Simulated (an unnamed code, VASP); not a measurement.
Two plane-wave programs on Ti2O

POSCAR

```
Ti2O
1.0
    2.8500620759      0.0000000000      0.0000000000
   -1.4250310380      2.4682261601      0.0000000000
    0.0000000000      0.0000000000      5.2798396673
Ti O
2 1
Direct
    0.6666666667      0.3333333333      0.2707615662
    0.3333333333      0.6666666667      0.7292384338
    0.0000000000      0.0000000000      0.0000000000
```

File INCAR.step1:

```
SYSTEM = Ti2O
ALGO     = Normal         ! electronic algorithm
EDIFF    = 1E-5           ! SCF threshold, eV
ENCUT    = 660            ! plane-wave cutoff, eV
GGA      = PE             ! functional
GGA_COMPAT= .FALSE.      
ISMEAR   = 0              ! smearing method
LASPH    = .TRUE.         ! aspherical terms in the spheres
LCHARG   = .FALSE.        ! write CHGCAR
LDAU     = .TRUE.         ! DFT+U
LDAUJ    = 0 0          
LDAUL    = 2 -1           ! shell
LDAUTYPE = 2            
LDAUU    = 4 0            ! U, eV
LMAXMIX  = 4              ! l up to which the mixer works
LREAL    = .FALSE.        ! projectors in reciprocal space
LWAVE    = .TRUE.         ! write WAVECAR
NBANDS   = 22             ! bands
NELM     = 200            ! most SCF steps
PREC     = Accurate       ! precision mode
SIGMA    = 0.15           ! smearing width, eV
```

File INCAR.step2:

```
SYSTEM = Ti2O
ALGO     = Normal         ! electronic algorithm
EDIFF    = 1E-6           ! SCF threshold, eV
ENCUT    = 660            ! plane-wave cutoff, eV
GGA_COMPAT= .FALSE.      
ISIF     = 2              ! what is computed and relaxed
ISMEAR   = 0              ! smearing method
ISTART   = 1            
LASPH    = .TRUE.         ! aspherical terms in the spheres
LCHARG   = .FALSE.        ! write CHGCAR
LDAU     = .TRUE.         ! DFT+U
LDAUJ    = 0 0          
LDAUL    = 2 -1           ! shell
LDAUPRINT= 1            
LDAUTYPE = 2            
LDAUU    = 4 0            ! U, eV
LMAXMIX  = 4              ! l up to which the mixer works
LMIXTAU  = .TRUE.       
LREAL    = .FALSE.        ! projectors in reciprocal space
LWAVE    = .FALSE.        ! write WAVECAR
METAGGA  = R2SCAN         ! meta-GGA
NBANDS   = 22             ! bands
NELM     = 200            ! most SCF steps
PREC     = Accurate       ! precision mode
SIGMA    = 0.15           ! smearing width, eV
```

File KPOINTS:

```
k-points
0
G
  18 18 10
  0 0 0
```

Input for the unnamed code:

```yaml
crystal:
  lattice:
    - [2.8500620759, 0.0, 0.0]
    - [-1.425031038, 2.4682261601, 0.0]
    - [0.0, 0.0, 5.2798396673]
  atoms:
    - { symbol: Ti, position: [0.6666666667, 0.3333333333, 0.2707615662] }
    - { symbol: Ti, position: [0.3333333333, 0.6666666667, 0.7292384338] }
    - { symbol: O, position: [0.0, 0.0, 0.0] }
basis:
  ecutwfc: 500
kpoints:
  mp_grid: { grid: [18, 18, 10] }
hamiltonian:
  xc: r2scan
  hubbard: { sites: [{ species: Ti, l: d, u_eff: 4.0 }] }
scf:
  occupations: { method: gaussian, width: 0.15 }
output:
  forces: true
  stress: true
  eigenvalues: true
```

Change from the starting cell: strain -0.040 along x and y, +0.080 along z.

Alike in both runs: task single point; functional r2SCAN; k mesh 18 × 18 × 10; occupations gaussian, width 0.15 eV; no spin polarisation; Hubbard terms Ti d U = 4.0 eV.

|  | VASP | unnamed code |
| --- | --- | --- |
| version | VASP 6.6.1 | unnamed code |
| potentials or method | VASP PAW PBE potentials, release 64 (Ti_sv, O) | scalar-relativistic, plane waves, PAW |
| plane-wave cutoff (eV) | 660 | 500 |
| valence electrons in the cell | 30 | 30 |

```tsv
	VASP	unnamed code	unnamed code less VASP
gap on the k mesh at the Fermi level (eV)	none	none	-
pressure (GPa)	6.4	1.7	-4.64
traceless stress, the component that is largest in VASP (GPa)	-19.94	-17.42	+2.527
rms of the force components (eV/Å)	0.130	0.047	-0.0827
```

VASP's potentials were made for PBE, not for r2SCAN. The programs project onto different local orbitals, so the same U acts differently, and such runs can settle in different states. Atom by atom the forces differ by 0.083 eV/Å (rms over components). A gap of «none» marks a metal or a gap that the smearing closes. The unnamed code's warnings: filled band counts differ across k points.

Time and hardware:

|  | unnamed code | VASP |
| --- | --- | --- |
| wall time | 13 s | not given |
| run on | 2 threads | 1 core |
| processor | Intel Xeon 6975P-C (Granite Rapids) | Intel Xeon 6975P-C (Granite Rapids) |
| launch command | `dft run input.yaml --threads 2 --pin off --max-ram 5120MiB --backend cpu --events-out ev --progress --plain --runs-dir out` | `mpirun -np 1 vasp_std > vasp.out` |

Each time is that of a single run on a shared host, so it is rough. A run may also have computed things that aren't shown. The unnamed code was a development build.
